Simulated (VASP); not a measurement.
# CaF (P6_3mc) in VASP: single point with PBEsol

Aim: the single point of CaF with PBEsol.

All numbers are computed with VASP 6.6.1; they aren't measurements. Logs are shortened: lines on timing, memory, paths and dates and some standing lists are left out, and cuts for length are marked.

**1. The cell of the first run**

Symmetry: P6_3mc, No. 186, hexagonal system. Conventional cell: a = 3.423 Å, b = 3.423 Å, c = 8.107 Å, α = 90.00°, β = 90.00°, γ = 120.00°. Ca (site symmetry 3m) has 4 F at 2.48 to 2.53 Å and 6 Ca at 3.42 Å within 3.5 Å. F (site symmetry 3m) has 4 Ca at 2.48 to 2.53 Å and 6 F at 3.42 Å within 3.5 Å.

**2. Single point, PBEsol (Br replaced by F, lengths x 0.872, strained)**

INCAR reads:

```
SYSTEM = CaF
  PREC = Accurate
  ENCUT = 600
  EDIFF = 1E-6
  ISMEAR = 0
  SIGMA = 0.1
  LREAL = .False.
  LASPH = .True.
  NELM = 120
  ALGO = Normal
  ISIF = 2
  LWAVE = .False.
  LCHARG = .False.
  GGA = PS
  NBANDS = 25
  GGA_COMPAT = .False.
```

KPOINTS reads:

```
Automatic mesh
0
Gamma
  6 6 2
  0 0 0
```

POSCAR reads:

```
CaF
1.0
    3.4230802171      0.0000000000      0.0000000000
   -1.7115401085      2.9644744272      0.0000000000
    0.0000000000      0.0000000000      8.1065776484
Ca F
2 2
Direct
    0.3333333300      0.6666666700      0.3405120000
    0.6666666700      0.3333333300      0.8405120000
    0.3333333300      0.6666666700      0.0344880000
    0.6666666700      0.3333333300      0.5344880000
```

Potentials or basis: VASP PAW PBE potentials, release 64 (Ca_sv, F).

Command:

```console
cat potpaw_PBE.64/Ca_sv/POTCAR potpaw_PBE.64/F/POTCAR > POTCAR
mpirun -np 1 vasp_std > vasp.out
```

OUTCAR:

```text
SYSTEM = CaF
   PREC = Accurate
   ENCUT = 600
   EDIFF = 1E-6
   ISMEAR = 0
   LREAL = .False.
   LASPH = .True.
   NELM = 120
   ISIF = 2
   GGA = PS

 ion  position               nearest neighbor table
   1  0.333  0.667  0.341-   3 2.48   4 2.53   4 2.53   4 2.53
   2  0.667  0.333  0.841-   4 2.48   3 2.53   3 2.53   3 2.53
   3  0.333  0.667  0.034-   1 2.48   2 2.53   2 2.53   2 2.53
   4  0.667  0.333  0.534-   2 2.48   1 2.53   1 2.53   1 2.53

  LATTYP: Found a hexagonal cell.
 ALAT       =     3.4230802171
 C/A-ratio  =     2.3682114161

  Lattice vectors:

 A1 = (   3.4230802171,   0.0000000000,   0.0000000000)
 A2 = (  -1.7115401085,   2.9644744272,   0.0000000000)
 A3 = (   0.0000000000,   0.0000000000,   8.1065776484)

Analysis of symmetry for initial positions (statically):
=====================================================================
 Subroutine PRICEL returns:
 Original cell was already a primitive cell.

 Routine SETGRP: Setting up the symmetry group for a
 hexagonal supercell.

 Subroutine GETGRP returns: Found 12 space group operations
 (whereof  6 operations were pure point group operations)
 out of a pool of 24 trial point group operations.

The static configuration has the point symmetry C_3v.
 The point group associated with its full space group is C_6v.

Analysis of symmetry for dynamics (positions and initial velocities):
=====================================================================
 Subroutine PRICEL returns:
 Original cell was already a primitive cell.

 Routine SETGRP: Setting up the symmetry group for a
 hexagonal supercell.

 Subroutine GETGRP returns: Found 12 space group operations
 (whereof  6 operations were pure point group operations)
 out of a pool of 24 trial point group operations.

The dynamic configuration has the point symmetry C_3v.
 The point group associated with its full space group is C_6v.

 Subroutine INISYM returns: Found 12 space group operations
 (whereof  6 operations are pure point group operations),
 and found     1 'primitive' translations

----------------------------------------------------------------------------------------

                                     Primitive cell

  volume of cell :      82.2626

  direct lattice vectors                    reciprocal lattice vectors
     3.423080217  0.000000000  0.000000000     0.292134550  0.168663961  0.000000000
    -1.711540108  2.964474427  0.000000000     0.000000000  0.337327923  0.000000000
     0.000000000  0.000000000  8.106577648     0.000000000  0.000000000  0.123356618

  length of vectors
     3.423080217  3.423080217  8.106577648     0.337327923  0.337327923  0.123356618

  position of ions in fractional coordinates (direct lattice)
     0.333333330  0.666666670  0.340512000
     0.666666670  0.333333330  0.840512000
     0.333333330  0.666666670  0.034488000
     0.666666670  0.333333330  0.534488000

  ion indices of the primitive-cell ions
   primitive index   ion index
                 1           1
                 2           2
                 3           3
                 4           4

----------------------------------------------------------------------------------------

 KPOINTS: Automatic mesh

Automatic generation of k-mesh.
 Grid dimensions read from file:
 generate k-points for:    6    6    2

 Generating k-lattice:

  Cartesian coordinates                     Fractional coordinates (reciprocal lattice)
     0.048689092  0.028110660  0.000000000     0.166666667  0.000000000  0.000000000
     0.000000000  0.056221320  0.000000000     0.000000000  0.166666667  0.000000000
     0.000000000  0.000000000  0.061678309     0.000000000  0.000000000  0.500000000

  Length of vectors
     0.056221320  0.056221320  0.061678309

  Shift w.r.t. Gamma in fractional coordinates (k-lattice)
     0.000000000  0.000000000  0.000000000

 Subroutine IBZKPT returns following result:
 ===========================================

 Found     14 irreducible k-points:

 Following reciprocal coordinates:
            Coordinates               Weight
  0.000000  0.000000  0.000000      1.000000
  0.166667 -0.000000  0.000000      6.000000
  0.333333  0.000000  0.000000      6.000000
  0.500000  0.000000  0.000000      3.000000
  0.166667  0.166667  0.000000      6.000000
  0.333333  0.166667  0.000000     12.000000
  0.333333  0.333333  0.000000      2.000000
  0.000000  0.000000  0.500000      1.000000
  0.166667 -0.000000  0.500000      6.000000
  0.333333  0.000000  0.500000      6.000000
  0.500000  0.000000  0.500000      3.000000
  0.166667  0.166667  0.500000      6.000000
  0.333333  0.166667  0.500000     12.000000
  0.333333  0.333333  0.500000      2.000000
   k-points           NKPTS =     14   k-points in BZ     NKDIM =     14   number of bands    NBANDS=     25
   number of dos      NEDOS =    301   number of ions     NIONS =      4
   total plane-waves  NPLWV =  54880
   dimension x,y,z NGX =    28 NGY =   28 NGZ =   70
   dimension x,y,z NGXF=    56 NGYF=   56 NGZF=  140
   ions per type =               2   2
   NGX,Y,Z   is equivalent  to a cutoff of  13.60, 13.60, 14.36 a.u.
   NGXF,Y,Z  is equivalent  to a cutoff of  27.20, 27.20, 28.71 a.u.
 SYSTEM =  CaF
   PREC   = accura    normal or accurate (medium, high low for compatibility)
   ISTART =      0    job   : 0-new  1-cont  2-samecut
   ICHARG =      2    charge: 1-file 2-atom 10-const
   ISPIN  =      1    spin polarized calculation?
   LNONCOLLINEAR =      F non collinear calculations
   LSORBIT =      F    spin-orbit coupling
   LASPH  =      T    aspherical Exc in radial PAW
   ENCUT  =  600.0 eV  44.10 Ry    6.64 a.u.   6.84  6.84 16.19*2*pi/ulx,y,z
   NELM   =    120;   NELMIN=  2; NELMDL= -5     # of ELM steps
   EDIFF  = 0.1E-05   stopping-criterion for ELM
   LREAL  =      F    real-space projection
   EDIFFG = 0.1E-04   stopping-criterion for IOM
   NSW    =      0    number of steps for IOM
   IBRION =     -1    ionic relax: 0-MD 1-quasi-New 2-CG
   NFREE  =      0    steps in history (QN), initial steepest desc. (CG)
   ISIF   =      2    stress and relaxation
   ISYM   =      2    0-nonsym 1-usesym 2-fastsym
   POTIM  = 0.5000    time-step for ionic-motion
   TEBEG  =    0.0;   TEEND  =   0.0 temperature during run
   PSTRESS=    0.0 pullay stress
   NELECT =      34.0000    total number of electrons
   NUPDOWN=      -1.0000    fix difference up-down
   EMIN   =  10.00;   EMAX   =-10.00  energy-range for DOS
   EFERMI =   0.00;   METHOD = LEGACY
   ISMEAR =     0;   SIGMA  =   0.10  broadening in eV -4-tet -1-fermi 0-gaus
   EFERMI_NEDOS =   21; number of points for ismear=-14 and -15
   IALGO  =     38    algorithm
   IMIX   =      4    mixing-type and parameters
     AMIX     =   0.40;   BMIX     =  1.00
     AMIX_MAG =   1.60;   BMIX_MAG =  1.00
  volume/ion in A,a.u.               =      20.57       138.78
  Fermi-wavevector in a.u.,A,eV,Ry     =   1.219459  2.304442 20.232939  1.487079
  Thomas-Fermi vector in A             =   2.354710
   LORBIT       =      0    0 simple, 1 ext, 2 COOP (PROOUT), +10 PAW based schemes
   GGA     = PS    functional components
   LHFCALC =     F    Hartree Fock is set to
   AEXX    =    0.0000 exact exchange contribution
   IVDW    =     0    specifies the selected vdW correction
   LEPSILON=     F    determine dielectric tensor
   LRPA    =     F    only Hartree local field effects (RPA)
 non-spin polarized calculation
 Gauss-broadening in eV      SIGMA  =   0.10
  energy-cutoff  :      600.00
  volume of cell :       82.26
 maximum number of plane-waves:      2778
 NGX is ok and might be reduce to    28

 number of electron      34.0000003 magnetization

 Free energy of the ion-electron system (eV)
  ---------------------------------------------------
  ext. energy  EPLUGINS =         0.00000000
  ---------------------------------------------------
  free energy    TOTEN  =       -17.68868918 eV

  energy without entropy =      -17.67735506  energy(sigma->0) =      -17.68302212

 E-fermi :   3.2337     XC(G=0):  -8.9014

 val. band max:        3.2193677869   @ k =   0.3333   0.0000   0.0000
 cond. band min:       3.3404937548   @ k =   0.5000   0.0000   0.0000
 fundamental gap:      0.1211259679
 Fermi energy:         3.2337499037

 k-point     1 :       0.0000    0.0000    0.0000
  band No.  band energies     occupation
      1     -38.5892      2.00000
      2     -38.5850      2.00000
      3     -21.6211      2.00000
      4     -21.2999      2.00000
      5     -19.5426      2.00000
      6     -19.5245      2.00000
[... 17 lines left out ...]
     24       5.8838      0.00000
     25       7.4054      0.00000

 k-point     2 :       0.1667   -0.0000    0.0000
  band No.  band energies     occupation
      1     -38.5753      2.00000
      2     -38.5717      2.00000
      3     -21.5830      2.00000
      4     -21.3046      2.00000
      5     -19.6268      2.00000
      6     -19.5927      2.00000
[... 17 lines left out ...]
     24       6.3302      0.00000
     25       7.1722      0.00000

 k-point     3 :       0.3333    0.0000    0.0000
  band No.  band energies     occupation
      1     -38.5473      2.00000
      2     -38.5450      2.00000
      3     -21.5048      2.00000
      4     -21.3318      2.00000
      5     -19.7811      2.00000
      6     -19.6962      2.00000
[... 272 lines left out ...]
 k-point    13 :       0.3333    0.1667    0.5000
  band No.  band energies     occupation
      1     -38.5324      2.00000
      2     -38.5324      2.00000
      3     -21.4060      2.00000
      4     -21.4060      2.00000
      5     -19.7867      2.00000
      6     -19.7867      2.00000
[... 17 lines left out ...]
     24       6.9506      0.00000
     25       7.6557      0.00000

 k-point    14 :       0.3333    0.3333    0.5000
  band No.  band energies     occupation
      1     -38.5255      2.00000
      2     -38.5255      2.00000
      3     -21.3939      2.00000
      4     -21.3939      2.00000
      5     -19.8055      2.00000
      6     -19.8055      2.00000
[... 17 lines left out ...]
     24       6.7467      0.00000
     25       7.6350      0.00000

------------------------ aborting loop because EDIFF is reached ----------------------------------------

  FORCE on cell =-STRESS in cart. coord.  units (eV):
  Direction    XX          YY          ZZ          XY          YZ          ZX
  --------------------------------------------------------------------------------------
  -------------------------------------------------------------------------------------
  Total        2.3209462      2.3209462     -6.1985637      0.0000000     -0.0000000     -0.0000000
  in kB       45.2036320     45.2036320   -120.7255856      0.0000000     -0.0000000     -0.0000000
  external PRESSURE =     -10.1061072 kB  Pullay stress =       0.0000000 kB

 VOLUME and BASIS-vectors are now :
 -----------------------------------------------------------------------------
  energy-cutoff  :      600.00
  volume of cell :       82.26
      direct lattice vectors                 reciprocal lattice vectors
     3.423080217  0.000000000  0.000000000     0.292134550  0.168663961  0.000000000
    -1.711540108  2.964474427  0.000000000     0.000000000  0.337327923  0.000000000
     0.000000000  0.000000000  8.106577648     0.000000000  0.000000000  0.123356618

 POSITION                                       TOTAL-FORCE (eV/Angst)
 -----------------------------------------------------------------------------------
     -0.00000      1.97632      2.76039         0.000000     -0.000000      0.251053
      1.71154      0.98816      6.81368        -0.000000      0.000000      0.251053
     -0.00000      1.97632      0.27958         0.000000      0.000000     -0.251053
      1.71154      0.98816      4.33287        -0.000000     -0.000000     -0.251053
 -----------------------------------------------------------------------------------
    total drift:                                0.000007     -0.000004      0.000094

  FREE ENERGIE OF THE ION-ELECTRON SYSTEM (eV)
  ---------------------------------------------------
  free  energy   TOTEN  =       -17.6886891839 eV

  energy  without entropy=      -17.6773550601  energy(sigma->0) =      -17.68302212
```

It took 38 s on 1 thread of Intel Xeon 8481C, shared host; peak memory 0.23 GiB.

What came out:

| Property | Result |
| --- | --- |
| Free energy | -17.6887 eV |
| Pressure | -1.0 GPa |
| Largest force | 0.251 eV/Å |
| Band gap on the k mesh | zero (bands 17 and 18 overlap by 2.62 eV) |

Forces in eV/Å, atoms in the order of the input:
```
Ca   0.000  0.000  0.251
Ca   0.000  0.000  0.251
F    0.000  0.000 -0.251
F    0.000  0.000 -0.251
```

Levels at points of the mesh, in eV from the Fermi level:
| k point | band 15 | band 16 | band 17 | band 18 | band 19 | band 20 | band 21 | band 22 |
| --- | --- | --- | --- | --- | --- | --- | --- | --- |
| (0.00, 0.00, 0.00) | -5.76 | -5.76 | -2.37 | -0.98 | 2.20 | 2.55 | 2.55 | 2.60 |
| (0.50, 0.00, 0.00) | -6.00 | -5.89 | 0.11 | 0.25 | 1.35 | 1.39 | 3.05 | 3.67 |
| (0.00, 0.00, 0.50) | -5.79 | -5.79 | -1.68 | -1.68 | 2.29 | 2.29 | 2.61 | 2.61 |
| (0.50, 0.00, 0.50) | -5.95 | -5.95 | 0.21 | 0.21 | 1.36 | 1.36 | 3.51 | 3.51 |

Caveat: the k points lie up to 0.39 Å⁻¹ apart, too coarse for converged energies and pressures of a metal; the cell differs from its parent crystal (Br replaced by F, lengths x 0.872, strained); the PAW data sets were made with another functional, which shifts forces and pressure a little.

The gap in the log of VASP goes by the Fermi energy; the results here count the filled bands.